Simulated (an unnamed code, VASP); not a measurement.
# One calculation of AlGaN2, two programs

```
Al Ga N
1.0
     3.05298    0.00000    0.00000
     0.00000    3.05298    0.00000
     0.00000    0.00000    4.47899
Al Ga N
1 1 2
Direct
  0.50000 0.50000 0.50000
  0.00000 0.00000 0.00000
  0.50000 0.00000 0.74059
  0.00000 0.50000 0.25941
```

Alike in both runs: task single point; functional LDA; k mesh 8 × 8 × 6; occupations gaussian, width 0.02 eV; no spin polarisation.

|  | VASP | unnamed code |
| --- | --- | --- |
| version | VASP 6.6.1 | unnamed code |
| potentials or method | VASP PAW LDA potentials, release 64 (Al, Ga_d, N_h) | scalar-relativistic, plane waves, PAW |
| plane-wave cutoff (eV) | 1330 | 420 |
| valence electrons in the cell | 26 | 26 |

|  | VASP | unnamed code | unnamed code less VASP |
| --- | --- | --- | --- |
| gap on the k mesh at the Fermi level (eV) | 3.11 | 3.13 | +0.016 |
| least direct gap on the mesh (eV) | 3.14 | 3.13 | -0.013 |
| pressure (GPa) | 4.9 | 4.0 | -0.85 |
| traceless stress, the component that is largest in VASP (GPa) | -3.97 | -4.02 | -0.047 |
| rms of the force components (eV/Å) | 0.013 | 0.000 | -0.0126 |

LDA's correlation is that of Perdew and Zunger in VASP and of Perdew and Wang (1992) in the unnamed code. Atom by atom the forces differ by 0.013 eV/Å (rms over components).

Time and hardware:

|  | VASP | unnamed code |
| --- | --- | --- |
| wall time | not given | 11 s |
| run on | 1 core | 1 thread |
| processor | Intel Xeon Platinum 8488C (Sapphire Rapids) | Arm Neoverse V1 |
| launch command | `mpirun -np 1 vasp_std > vasp.out` | `dft run input.yaml --threads 1 --pin off --max-ram 2560MiB --backend cpu --events-out ev --progress --plain --runs-dir out` |

Each run was timed once on a host shared with other jobs, which can slow it. A time includes anything else that the run computed. The unnamed code was a development build. These times show the scale of the cost.
